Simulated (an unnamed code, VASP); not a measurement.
## Na: VASP beside the unnamed code

```
CELL_PARAMETERS angstrom
-2.01162 2.01162 2.22337
2.01162 -2.01162 2.22337
2.01162 2.01162 -2.22337
ATOMIC_POSITIONS crystal
Na 0.00000 0.00000 0.00000
```

Change from the starting cell: strain -0.050 along x and y, +0.050 along z, atoms carried along.

Alike in both runs: task single point; functional PBEsol; k mesh 16 × 16 × 16; occupations gaussian, width 0.15 eV; no spin polarisation.

```csv
,VASP,unnamed code
version,VASP 6.6.1,unnamed code
potentials or method,"VASP PAW PBE potentials, release 64 (Na_pv)","scalar-relativistic, plane waves, PAW"
plane-wave cutoff (eV),520,420
valence electrons in the cell,7,9
```

The unnamed code gave:

| Item | Value |
| --- | --- |
| gap on the k mesh at the Fermi level (eV) | none |
| pressure (GPa) | 0.1 |

Q: What did VASP give for the same quantities?

A: gap on the k mesh at the Fermi level (eV): none; pressure (GPa): 0.0.

VASP's potentials were made for PBE, not for PBEsol. A gap of «none» marks a metal or a gap that the smearing closes. VASP's potentials hold 7 valence electrons a cell and the unnamed code's 9, so a difference there can come from the potentials and not from the codes.
